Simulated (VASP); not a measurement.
Here is a VASP 6.6.1 calculation.

Contents of INCAR:

```
SYSTEM = SnSe
PREC     = Accurate       ! precision mode
ENCUT    = 400            ! plane-wave cutoff, eV
EDIFF    = 1E-8           ! SCF threshold, eV
ISMEAR   = -1             ! smearing method
SIGMA    = 0.01           ! smearing width, eV
LREAL    = .False.        ! projectors in reciprocal space
LASPH    = .True.         ! aspherical terms in the spheres
NELM     = 120            ! most SCF steps
ALGO     = Normal         ! electronic algorithm
ISIF     = 2              ! what is computed and relaxed
LWAVE    = .False.        ! write WAVECAR
LCHARG   = .False.        ! write CHGCAR
GGA      = PS             ! functional
LEFG     = .True.       
NBANDS   = 17             ! bands
GGA_COMPAT= .False.
```

The input KPOINTS:

```
regular mesh
0
Gamma
  7 7 7
  0 0 0
```

Contents of POSCAR:

```
SnSe
1.0
    0.0000000000      3.0100000000      2.9498000000
    3.0100000000      0.0000000000      2.9498000000
    3.0100000000      3.0100000000      0.0000000000
Sn Se
1 1
Direct
    0.0000000000      0.0000000000      0.0000000000
    0.5000000000      0.5000000000      0.5000000000
```

Potentials or basis: VASP PAW PBE potentials, release 64 (Sn_d, Se).

Command:

```bash
$ cat potpaw_PBE.64/Sn_d/POTCAR potpaw_PBE.64/Se/POTCAR > POTCAR
$ mpirun -np 1 vasp_std > vasp.out
```

(1) Estimate the pressure.

(2) What does it give for the band gap on the k mesh?

## Answers

(1) -0.8 GPa.

(2) 0.62 eV (least direct gap 0.64 eV).

Caveat: the cell differs from its parent crystal (zz strain of -2 %); semilocal functionals underestimate gaps, and a narrow one can read as zero; without QUAD_EFG the Cq values of the log hold for a quadrupole moment of 1 mb, not for the nuclei; the PAW data sets were made with another functional, which shifts forces and pressure a little; spin-orbit coupling is left out, which moves the levels of the heavy elements.

Timing: the VASP run behind this (2 atoms in its input) took 43 s of wall time on one MPI rank of Intel Xeon 8259CL. The host was shared, so the time is rough.
